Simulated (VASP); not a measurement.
Runs of VASP 6.6.1 on TePd. The structure is that of space group F-43m (No. 216), or close to it. The cells are those of the table. 

```csv
task,level,potentials or basis,spin,U,cell,k mesh,smearing,gap on the mesh (eV),pressure (GPa),moment (μB),relaxed volume (Å³/atom)
relaxation of cell and atoms,PBEsol+D4,"VASP PAW PBE potentials, release 64 (Pd, Te)",off,-,"relaxed from a = 4.682 Å, angles 60.0°, 2 atoms",7 × 7 × 7,fermi-dirac 0.05 eV,none,0.0,-,26.32
single point,PBEsol+D3(BJ),"VASP PAW PBE potentials, release 64 (Pd, Te)",off,-,"a = 4.168 Å, angles 60.0°, 2 atoms",7 × 7 × 7,fermi-dirac 0.05 eV,none,-0.5,-,-
single point,PBEsol,"VASP PAW PBE potentials, release 64 (Pd, Te)",off,-,"a = 4.206 Å, angles 60.0°, 2 atoms",7 × 7 × 7,fermi-dirac 0.05 eV,none,-0.1,-,-
relaxation of cell and atoms,PBEsol+D3(BJ),"VASP PAW PBE potentials, release 64 (Pd, Te)",off,-,"relaxed from a = 4.682 Å, angles 60.0°, 2 atoms",7 × 7 × 7,fermi-dirac 0.05 eV,none,0.0,-,25.46
single point,PBEsol,"VASP PAW PBE potentials, release 64 (Pd, Te)",off,-,"a = 4.682 Å, angles 60.0°, 2 atoms",7 × 7 × 7,fermi-dirac 0.05 eV,none,-11.3,-,-
relaxation of cell and atoms,PBEsol,"VASP PAW PBE potentials, release 64 (Pd, Te)",off,-,"relaxed from a = 4.682 Å, angles 60.0°, 2 atoms",7 × 7 × 7,fermi-dirac 0.05 eV,none,0.0,-,26.28
single point,PBEsol,"VASP PAW PBE potentials, release 64 (Pd, Te)","non-collinear, zero start, SOC",-,"a = 4.682 Å, angles 60.0°, 2 atoms",7 × 7 × 7,fermi-dirac 0.05 eV,-,(b),0.00,-
single point,LDA+U,"VASP PAW LDA potentials, release 64 (Pd, Te)",collinear,Pd d U = 7.0 eV,"a = 4.682 Å, angles 60.0°, 2 atoms",5 × 5 × 5,gaussian 0.05 eV,none,(c),(a),-
```

Alike in all rows: cutoff (eV) 500.

Q: Fill in the values left out.

A: (a) 0.11; (b) -11.1; (c) -13.3.

Caveats: the PAW data sets were made with another functional, which shifts forces and pressure a little (at least some runs); spin-orbit coupling is left out, which moves the levels of the heavy elements (at least some runs); the volume moved by over 15 % at a fixed basis, so the end points are rough (at least some runs); the cell stands under tension (at least some runs); three body term missing (at least some runs); a moment this small can come from the mesh or the smearing (at least some runs); the U is typed as a test and isn't derived for this compound (at least some runs).

A k mesh can miss the band edges, and rows without SOC leave out spin-orbit coupling on Pd, Te.

A gap of «none» marks levels without a gap at the run's occupations.

Wall-clock times with 2 atoms in the input: PBEsol+D3(BJ) single point, 9.8 s; PBEsol single point (2 runs), 12 to 35 s each; LDA+U single point, 31 s; PBEsol cell relaxation, 49 s; PBEsol+D3(BJ) cell relaxation, 84 s; PBEsol+D4 cell relaxation, 91 s; PBEsol single point with spin-orbit coupling, 2.6 min. They ran on one MPI rank of Intel Xeon 8481C. Launch command of the longest: `mpirun -np 1 vasp_ncl > vasp.out`. The times give a sense of scale, and aren't a controlled comparison. The hosts were shared with other jobs, which can slow a run.
